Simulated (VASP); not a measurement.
# MgTe (F-43m) in VASP: a series of runs

MgTe is run at these levels: LDA, PBEsol; tasks: relaxation of cell and atoms, single point.

Program: VASP 6.6.1. These are calculated values, not measurements. Logs are shortened: lines on timing, memory, paths and dates and some standing lists are left out, and cuts for length are marked.

### Step 1. The cell of the first run

It takes space group F-43m (No. 216, cubic). Conventional cell: a = 6.464 Å, b = 6.464 Å, c = 6.464 Å, α = 90.00°, β = 90.00°, γ = 90.00°. Within 3.7 Å of Te (site symmetry -43m) lie 4 Mg at 2.80 Å. Mg (site symmetry -43m) has 4 Te at 2.80 Å within 3.7 Å.

### Step 2. Relaxation of cell and atoms, LDA

The input, INCAR:

```
SYSTEM = MgTe
ALGO = Normal
EDIFF = 1E-7
EDIFFG = -0.01
ENCUT = 600
GGA = CA
GGA_COMPAT = .False.
IBRION = 2
ISIF = 3
ISMEAR = -1
LASPH = .True.
LCHARG = .False.
LREAL = .False.
LWAVE = .False.
NELM = 120
NELMIN = 4
NSW = 60
PREC = Accurate
SIGMA = 0.05
```

The input, KPOINTS:

```
k-points
0
Gamma
  7 7 7
  0 0 0
```

The input, POSCAR:

```
MgTe
1.0
    0.0000000000      3.2319988239      3.2319988239
    3.2319988239      0.0000000000      3.2319988239
    3.2319988239      3.2319988239      0.0000000000
Te Mg
1 1
Direct
    0.2500000000      0.2500000000      0.2500000000
    0.0000000000      0.0000000000      0.0000000000
```

Potentials or basis: VASP PAW LDA potentials, release 64 (Te, Mg).

On the command line:

```console
> cat potpaw_LDA.64/Te/POTCAR potpaw_LDA.64/Mg/POTCAR > POTCAR
> mpirun -np 1 vasp_std > vasp.out
```

OUTCAR:

```text
SYSTEM = MgTe
   EDIFF = 1E-7
   EDIFFG = -0.01
   ENCUT = 600
   GGA = CA
   IBRION = 2
   ISIF = 3
   ISMEAR = -1
   LASPH = .True.
   LREAL = .False.
   NELM = 120
   NELMIN = 4
   NSW = 60
   PREC = Accurate

 ion  position               nearest neighbor table
   1  0.250  0.250  0.250-   2 2.80   2 2.80   2 2.80   2 2.80
   2  0.000  0.000  0.000-   1 2.80   1 2.80   1 2.80   1 2.80

  LATTYP: Found a face centered cubic cell.
 ALAT       =     6.4639976478

  Lattice vectors:

 A1 = (   0.0000000000,   3.2319988239,   3.2319988239)
 A2 = (   3.2319988239,   0.0000000000,   3.2319988239)
 A3 = (   3.2319988239,   3.2319988239,   0.0000000000)

Analysis of symmetry for initial positions (statically):
=====================================================================
 Subroutine PRICEL returns:
 Original cell was already a primitive cell.

 Routine SETGRP: Setting up the symmetry group for a
 face centered cubic supercell.

 Subroutine GETGRP returns: Found 24 space group operations
 (whereof 24 operations were pure point group operations)
 out of a pool of 48 trial point group operations.

The static configuration has the point symmetry T_d .

Analysis of symmetry for dynamics (positions and initial velocities):
=====================================================================
 Subroutine PRICEL returns:
 Original cell was already a primitive cell.

 Routine SETGRP: Setting up the symmetry group for a
 face centered cubic supercell.

 Subroutine GETGRP returns: Found 24 space group operations
 (whereof 24 operations were pure point group operations)
 out of a pool of 48 trial point group operations.

The dynamic configuration has the point symmetry T_d .

 Subroutine INISYM returns: Found 24 space group operations
 (whereof 24 operations are pure point group operations),
 and found     1 'primitive' translations

----------------------------------------------------------------------------------------

                                     Primitive cell

  volume of cell :      67.5217

  direct lattice vectors                    reciprocal lattice vectors
     0.000000000  3.231998824  3.231998824    -0.154703027  0.154703027  0.154703027
     3.231998824  0.000000000  3.231998824     0.154703027 -0.154703027  0.154703027
     3.231998824  3.231998824  0.000000000     0.154703027  0.154703027 -0.154703027

  length of vectors
     4.570736570  4.570736570  4.570736570     0.267953502  0.267953502  0.267953502

  position of ions in fractional coordinates (direct lattice)
     0.250000000  0.250000000  0.250000000
     0.000000000  0.000000000  0.000000000

  ion indices of the primitive-cell ions
   primitive index   ion index
                 1           1
                 2           2

----------------------------------------------------------------------------------------

 KPOINTS: k-points

Automatic generation of k-mesh.
 Grid dimensions read from file:
 generate k-points for:    7    7    7

 Generating k-lattice:

  Cartesian coordinates                     Fractional coordinates (reciprocal lattice)
    -0.022100432  0.022100432  0.022100432     0.142857143  0.000000000  0.000000000
     0.022100432 -0.022100432  0.022100432     0.000000000  0.142857143  0.000000000
     0.022100432  0.022100432 -0.022100432     0.000000000  0.000000000  0.142857143

  Length of vectors
     0.038279072  0.038279072  0.038279072

  Shift w.r.t. Gamma in fractional coordinates (k-lattice)
     0.000000000  0.000000000  0.000000000

 Subroutine IBZKPT returns following result:
 ===========================================

 Found     20 irreducible k-points:

 Following reciprocal coordinates:
            Coordinates               Weight
  0.000000  0.000000  0.000000      1.000000
  0.142857  0.000000  0.000000      8.000000
  0.285714  0.000000  0.000000      8.000000
  0.428571  0.000000  0.000000      8.000000
  0.142857  0.142857  0.000000      6.000000
  0.285714  0.142857  0.000000     24.000000
[... 12 lines left out ...]
 -0.428571  0.428571  0.142857     24.000000
 -0.285714  0.428571  0.142857     24.000000
   k-points           NKPTS =     20   k-points in BZ     NKDIM =     20   number of bands    NBANDS=      8
   number of dos      NEDOS =    301   number of ions     NIONS =      2
   total plane-waves  NPLWV =  64000
   dimension x,y,z NGX =    40 NGY =   40 NGZ =   40
   dimension x,y,z NGXF=    80 NGYF=   80 NGZF=   80
   ions per type =               1   1
   NGX,Y,Z   is equivalent  to a cutoff of  14.55, 14.55, 14.55 a.u.
   NGXF,Y,Z  is equivalent  to a cutoff of  29.10, 29.10, 29.10 a.u.
 SYSTEM =  MgTe
   PREC   = accura    normal or accurate (medium, high low for compatibility)
   ISTART =      0    job   : 0-new  1-cont  2-samecut
   ICHARG =      2    charge: 1-file 2-atom 10-const
   ISPIN  =      1    spin polarized calculation?
   LNONCOLLINEAR =      F non collinear calculations
   LSORBIT =      F    spin-orbit coupling
   LASPH  =      T    aspherical Exc in radial PAW
   ENCUT  =  600.0 eV  44.10 Ry    6.64 a.u.   9.13  9.13  9.13*2*pi/ulx,y,z
   NELM   =    120;   NELMIN=  4; NELMDL= -5     # of ELM steps
   EDIFF  = 0.1E-06   stopping-criterion for ELM
   LREAL  =      F    real-space projection
   EDIFFG = -.1E-01   stopping-criterion for IOM
   NSW    =     60    number of steps for IOM
   IBRION =      2    ionic relax: 0-MD 1-quasi-New 2-CG
   NFREE  =      1    steps in history (QN), initial steepest desc. (CG)
   ISIF   =      3    stress and relaxation
   ISYM   =      2    0-nonsym 1-usesym 2-fastsym
   POTIM  = 0.5000    time-step for ionic-motion
   TEBEG  =    0.0;   TEEND  =   0.0 temperature during run
   PSTRESS=    0.0 pullay stress
   NELECT =       8.0000    total number of electrons
   NUPDOWN=      -1.0000    fix difference up-down
   EMIN   =  10.00;   EMAX   =-10.00  energy-range for DOS
   EFERMI =   0.00;   METHOD = LEGACY
   ISMEAR =    -1;   SIGMA  =   0.05  broadening in eV -4-tet -1-fermi 0-gaus
   EFERMI_NEDOS =   21; number of points for ismear=-14 and -15
   IALGO  =     38    algorithm
   IMIX   =      4    mixing-type and parameters
     AMIX     =   0.40;   BMIX     =  1.00
     AMIX_MAG =   1.60;   BMIX_MAG =  1.00
  volume/ion in A,a.u.               =      33.76       227.83
  Fermi-wavevector in a.u.,A,eV,Ry     =   0.804063  1.519460  8.796411  0.646518
  Thomas-Fermi vector in A             =   1.912049
   LORBIT       =      0    0 simple, 1 ext, 2 COOP (PROOUT), +10 PAW based schemes
   GGA     = CA    functional components
   LHFCALC =     F    Hartree Fock is set to
   AEXX    =    0.0000 exact exchange contribution
   IVDW    =     0    specifies the selected vdW correction
   LEPSILON=     F    determine dielectric tensor
   LRPA    =     F    only Hartree local field effects (RPA)
 conjugate gradient relaxation of ions
 non-spin polarized calculation
  energy-cutoff  :      600.00
  volume of cell :       67.52
 maximum number of plane-waves:      2266
 NGX is ok and might be reduce to    40
   NGX = 19   NGY = 19   NGZ = 19

--------------------------------------- Ionic step        1  -------------------------------------------

 number of electron       8.0000000 magnetization

 Free energy of the ion-electron system (eV)
  ---------------------------------------------------
  ext. energy  EPLUGINS =         0.00000000
  ---------------------------------------------------
  free energy    TOTEN  =        -7.29067301 eV

  energy without entropy =       -7.29067301  energy(sigma->0) =       -7.29067301

------------------------ aborting loop because EDIFF is reached ----------------------------------------

  FORCE on cell =-STRESS in cart. coord.  units (eV):
  Direction    XX          YY          ZZ          XY          YZ          ZX
  --------------------------------------------------------------------------------------
  -------------------------------------------------------------------------------------
  Total       -0.6846717     -0.6846717     -0.6846717     -0.0000000     -0.0000000      0.0000000
  in kB      -16.2461094    -16.2461094    -16.2461094     -0.0000000     -0.0000000      0.0000000
  external PRESSURE =     -16.2461094 kB  Pullay stress =       0.0000000 kB

 VOLUME and BASIS-vectors are now :
 -----------------------------------------------------------------------------
  energy-cutoff  :      600.00
  volume of cell :       67.52
      direct lattice vectors                 reciprocal lattice vectors
     0.000000000  3.231998824  3.231998824    -0.154703027  0.154703027  0.154703027
     3.231998824  0.000000000  3.231998824     0.154703027 -0.154703027  0.154703027
     3.231998824  3.231998824  0.000000000     0.154703027  0.154703027 -0.154703027
[... 37 lines left out ...]
 POSITION                                       TOTAL-FORCE (eV/Angst)
 -----------------------------------------------------------------------------------
      1.58931      1.58931      1.58931        -0.000000     -0.000000      0.000000
      6.35724      6.35724      6.35724         0.000000      0.000000     -0.000000
 -----------------------------------------------------------------------------------
    total drift:                                0.000000      0.000000      0.000000

  FREE ENERGIE OF THE ION-ELECTRON SYSTEM (eV)
  ---------------------------------------------------
  free  energy   TOTEN  =        -7.3063411473 eV

  energy  without entropy=       -7.3063411472  energy(sigma->0) =       -7.30634115

--------------------------------------- Ionic step        3  -------------------------------------------

 number of electron       8.0000000 magnetization

 Free energy of the ion-electron system (eV)
  ---------------------------------------------------
  ext. energy  EPLUGINS =         0.00000000
  ---------------------------------------------------
  free energy    TOTEN  =        -7.30650158 eV

  energy without entropy =       -7.30650158  energy(sigma->0) =       -7.30650158

 E-fermi :   3.0335     XC(G=0):  -8.3053

 val. band max:        2.0431650565   @ k =   0.0000   0.0000   0.0000
 cond. band min:       4.4527015175   @ k =   0.0000   0.0000   0.0000
 fundamental gap:      2.4095364610
 Fermi energy:         3.0334579506

 k-point     1 :       0.0000    0.0000    0.0000
  band No.  band energies     occupation
      1      -8.3538      2.00000
      2       2.0432      2.00000
      3       2.0432      2.00000
      4       2.0432      2.00000
      5       4.4527      0.00000
      6       7.4756      0.00000
      7       7.4756      0.00000
      8       7.4756      0.00000

 k-point     2 :       0.1429    0.0000    0.0000
  band No.  band energies     occupation
      1      -8.2484      2.00000
      2       1.0249      2.00000
      3       1.9464      2.00000
      4       1.9464      2.00000
      5       5.2412      0.00000
      6       7.4502      0.00000
      7       7.6911      0.00000
      8       7.6911      0.00000
[... 218 lines left out ...]
 POSITION                                       TOTAL-FORCE (eV/Angst)
 -----------------------------------------------------------------------------------
      1.59167      1.59167      1.59167         0.000000      0.000000      0.000000
      0.00000      0.00000      0.00000        -0.000000     -0.000000     -0.000000
 -----------------------------------------------------------------------------------
    total drift:                                0.000000      0.000000      0.000000

  FREE ENERGIE OF THE ION-ELECTRON SYSTEM (eV)
  ---------------------------------------------------
  free  energy   TOTEN  =        -7.3065015774 eV

  energy  without entropy=       -7.3065015773  energy(sigma->0) =       -7.30650158

 reached required accuracy - stopping structural energy minimisation
```

Run time: 57 s. Hardware: 1 thread of Intel Xeon 8259CL, shared host; peak memory 0.2 GiB.

Results:

```
Free energy                            : -7.3065 eV
Relaxed volume                         : 32.26 Å³/atom
Relaxed cell                           : a = 4.502 Å, b = 4.502 Å, c = 4.502 Å, α = 60.00°, β = 60.00°, γ = 60.00°
Space group after relaxing (to 0.05 Å) : F-43m (No. 216)
Energy gained by relaxing              : 7.9 meV/atom
Ionic steps                            : 3
Pressure after relaxing                : 0.0 GPa
Band gap on the k mesh                 : 2.41 eV, direct
```

The path:
```
step  energy change (eV)  largest force (eV/Å)  pressure (GPa)  volume (Å³)
   1              0.0000                0.0000           -1.62        67.52
   2             -0.0157                0.0000            0.18        64.23
   3             -0.0158                0.0000            0.00        64.52
```

Final structure:
```xyz
2
Lattice="0.0000 3.1833 3.1833 3.1833 0.0000 3.1833 3.1833 3.1833 0.0000" Properties=species:S:1:pos:R:3 pbc="T T T"
Te    1.5917    1.5917    1.5917
Mg    0.0000    0.0000    0.0000
```

Levels at points of the mesh, in eV from the valence-band top:
| k point | band 2 | band 3 | band 4 | band 5 | band 6 | band 7 |
| --- | --- | --- | --- | --- | --- | --- |
| (0.00, 0.00, 0.00) | 0.00 | 0.00 | 0.00 | 2.41 | 5.43 | 5.43 |

Caveat: spin-orbit coupling is left out, which moves the levels of the heavy elements. A k mesh can miss the band edges.

### Step 3. Relaxation of cell and atoms, PBEsol

The input, INCAR:

```
SYSTEM = MgTe
ALGO = Normal
EDIFF = 1E-7
EDIFFG = -0.01
ENCUT = 600
GGA = PS
GGA_COMPAT = .FALSE.
IBRION = 2
ISIF = 3
ISMEAR = -1
LASPH = .TRUE.
LCHARG = .FALSE.
LREAL = .FALSE.
LWAVE = .FALSE.
NELM = 120
NELMIN = 4
NSW = 60
PREC = Accurate
SIGMA = 0.05
```

The input, KPOINTS:

```
k-points
0
G
  7 7 7
  0 0 0
```

POSCAR is that of step 2.

Potentials or basis: VASP PAW PBE potentials, release 64 (Te, Mg).

On the command line:

```console
> cat potpaw_PBE.64/Te/POTCAR potpaw_PBE.64/Mg/POTCAR > POTCAR
> mpirun -np 1 vasp_std > vasp.out
```

OUTCAR:

```text
SYSTEM = MgTe
   EDIFF = 1E-7
   EDIFFG = -0.01
   ENCUT = 600
   GGA = PS
   IBRION = 2
   ISIF = 3
   ISMEAR = -1
   LASPH = .TRUE.
   LREAL = .FALSE.
   NELM = 120
   NELMIN = 4
   NSW = 60
   PREC = Accurate

 ion  position               nearest neighbor table
   1  0.250  0.250  0.250-   2 2.80   2 2.80   2 2.80   2 2.80
   2  0.000  0.000  0.000-   1 2.80   1 2.80   1 2.80   1 2.80

  LATTYP: Found a face centered cubic cell.
 ALAT       =     6.4639976478

  Lattice vectors:
[... 449 lines left out ...]

  FORCE on cell =-STRESS in cart. coord.  units (eV):
  Direction    XX          YY          ZZ          XY          YZ          ZX
  --------------------------------------------------------------------------------------
  -------------------------------------------------------------------------------------
  Total        0.0151949      0.0151949      0.0151949      0.0000000      0.0000000     -0.0000000
  in kB        0.3648173      0.3648173      0.3648173      0.0000000      0.0000000     -0.0000000
  external PRESSURE =       0.3648173 kB  Pullay stress =       0.0000000 kB

 VOLUME and BASIS-vectors are now :
 -----------------------------------------------------------------------------
  energy-cutoff  :      600.00
  volume of cell :       66.73
      direct lattice vectors                 reciprocal lattice vectors
     0.000000000  3.219343864  3.219343864    -0.155311151  0.155311151  0.155311151
     3.219343864  0.000000000  3.219343864     0.155311151 -0.155311151  0.155311151
     3.219343864  3.219343864  0.000000000     0.155311151  0.155311151 -0.155311151

 POSITION                                       TOTAL-FORCE (eV/Angst)
 -----------------------------------------------------------------------------------
      1.60967      1.60967      1.60967         0.000000      0.000000      0.000000
      6.43869      6.43869      6.43869        -0.000000     -0.000000     -0.000000
 -----------------------------------------------------------------------------------
    total drift:                                0.000000      0.000000      0.000000

  FREE ENERGIE OF THE ION-ELECTRON SYSTEM (eV)
  ---------------------------------------------------
  free  energy   TOTEN  =        -6.8927393941 eV

  energy  without entropy=       -6.8927393940  energy(sigma->0) =       -6.89273939

 reached required accuracy - stopping structural energy minimisation
```

Run time: 50 s. Hardware: 1 thread of Intel Xeon 8259CL, shared host; peak memory 0.24 GiB.

What came out:

```
Free energy                            : -6.8927 eV
Relaxed volume                         : 33.37 Å³/atom
Relaxed cell                           : a = 4.553 Å, b = 4.553 Å, c = 4.553 Å, α = 60.00°, β = 60.00°, γ = 60.00°
Space group after relaxing (to 0.05 Å) : F-43m (No. 216)
Energy gained by relaxing              : 0.4 meV/atom
Ionic steps                            : 2
Pressure after relaxing                : 0.0 GPa
Band gap on the k mesh                 : 2.35 eV, direct
```

Step by step:
| step | energy change (eV) | largest force (eV/Å) | pressure (GPa) | volume (Å³) |
| --- | --- | --- | --- | --- |
| 1 | 0.0000 | 0.0000 | -0.39 | 67.52 |
| 2 | -0.0009 | 0.0000 | 0.04 | 66.73 |

Final structure:
```
Te Mg
1.0
     0.00000    3.21934    3.21934
     3.21934    0.00000    3.21934
     3.21934    3.21934    0.00000
Te Mg
1 1
Direct
  0.25000 0.25000 0.25000
  0.00000 0.00000 0.00000
```

Caveat: the PAW data sets were made with another functional, which shifts forces and pressure a little; spin-orbit coupling is left out, which moves the levels of the heavy elements.

### Step 4. Single point, LDA, non-collinear spin, zero start, spin-orbit coupling

The input, INCAR:

```
PREC = Accurate
ENCUT = 600
EDIFF = 1E-6
ISMEAR = -1
SIGMA = 0.05
LREAL = False
LASPH = True
NELM = 200
ALGO = Normal
ISIF = 2
LWAVE = False
LCHARG = False
MAGMOM = 0 0 0 0 0 0
LORBIT = 11
LSORBIT = True
GGA_COMPAT = False
LORBMOM = True
GGA = CA
NBANDS = 20
```

The input, KPOINTS:

```
regular mesh
0
Gamma
  5 5 5
```

POSCAR is that of step 3.

Potentials or basis: VASP PAW LDA potentials, release 64 (Te, Mg).

On the command line:

```console
> cat potpaw_LDA.64/Te/POTCAR potpaw_LDA.64/Mg/POTCAR > POTCAR
> mpirun -np 1 vasp_ncl > vasp.out
```

Wall time 1.9 min (1 thread of Intel Xeon 8259CL, shared host); peak memory 0.36 GiB.

The run converged. Its results:

| Item | Value |
| --- | --- |
| Free energy | -7.3775 eV |
| Pressure | -1.5 GPa |
| Net moment | 0.00 μB per cell |
| Valence electrons inside the program's atomic spheres | Te 3.50; Mg 0.34 |

Moments on the atoms (μB; x, y, z):
```
Te  0.00 0.00 0.00
Mg  0.00 0.00 0.00
```

### Step 5. The runs side by side

```csv
task,level,potentials or basis,spin,cell,k mesh,gap on the mesh (eV),pressure (GPa),relaxed volume (Å³/atom)
relaxation of cell and atoms,LDA,"VASP PAW LDA potentials, release 64 (Te, Mg)",off,relaxed,7 × 7 × 7,2.41,0.0,32.26
relaxation of cell and atoms,PBEsol,"VASP PAW PBE potentials, release 64 (Te, Mg)",off,relaxed,7 × 7 × 7,2.35,0.0,33.37
single point,LDA,"VASP PAW LDA potentials, release 64 (Te, Mg)","non-collinear, zero start, SOC",as given,5 × 5 × 5,-,-1.5,-
```

Alike in all rows: cutoff (eV) 600; smearing fermi-dirac 0.05 eV.

Caveats: spin-orbit coupling is left out, which moves the levels of the heavy elements (some runs); the PAW data sets were made with another functional, which shifts forces and pressure a little (some runs).

Total energies depend on the potentials used, so only differences within one code and one set of settings carry meaning.
